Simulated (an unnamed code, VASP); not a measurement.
# One calculation of ScAl3N3, two programs

```
CELL_PARAMETERS angstrom
5.17672 -1.59865 -0.03472
5.17672 1.59865 -0.03472
-0.95665 0.00000 5.62136
ATOMIC_POSITIONS crystal
Sc 0.06042 0.06042 0.68318
Al 0.30113 0.30113 0.43113
Al 0.56542 0.56542 0.19529
Al 0.81878 0.81878 0.93711
N 0.00222 0.00222 0.02111
N 0.26548 0.26548 0.75972
N 0.48655 0.48655 0.47246
```

Change from the starting cell: species swapped into the Ga3Te3As type (Cm, No. 8).

Alike in both runs: functional PBE; k mesh 10 × 10 × 6; occupations gaussian, width 0.1 eV; no spin polarisation.

The unnamed code relaxed the structure, and its values are those at the end. VASP's run is a single point on that final structure, the one shown.

```csv
,VASP,unnamed code
version,VASP 6.6.1,unnamed code
potentials or method,"VASP PAW PBE potentials, release 64 (Sc_sv, Al, N)","scalar-relativistic, plane waves, PAW"
plane-wave cutoff (eV),600,420
valence electrons in the cell,35,35
```

|  | VASP | unnamed code | unnamed code less VASP |
| --- | --- | --- | --- |
| gap on the k mesh at the Fermi level (eV) | none | none | - |
| pressure (GPa) | 0.1 | 0.0 | -0.07 |
| rms of the force components (eV/Å) | 0.024 | 0.002 | -0.0219 |

A gap of «none» marks a metal or a gap that the smearing closes. With one functional, cell and mesh, what is left measures potentials, basis and numerics.

Time and hardware:

|  | unnamed code | VASP |
| --- | --- | --- |
| wall time | 5.4 min | not given |
| run on | 1 thread | 1 core |
| processor | Arm Neoverse V1 | virtual AMD Turin |
| launch command | `dft run input.yaml --threads 1 --pin off --max-ram 2560MiB --backend cpu --events-out ev --progress --plain --runs-dir out` | `mpirun -np 1 vasp_std > vasp.out` |

Each time is that of a single run on a host shared with other jobs, which can slow it. The unnamed code's time covers its whole relaxation, of 7 steps. The unnamed code was a development build.
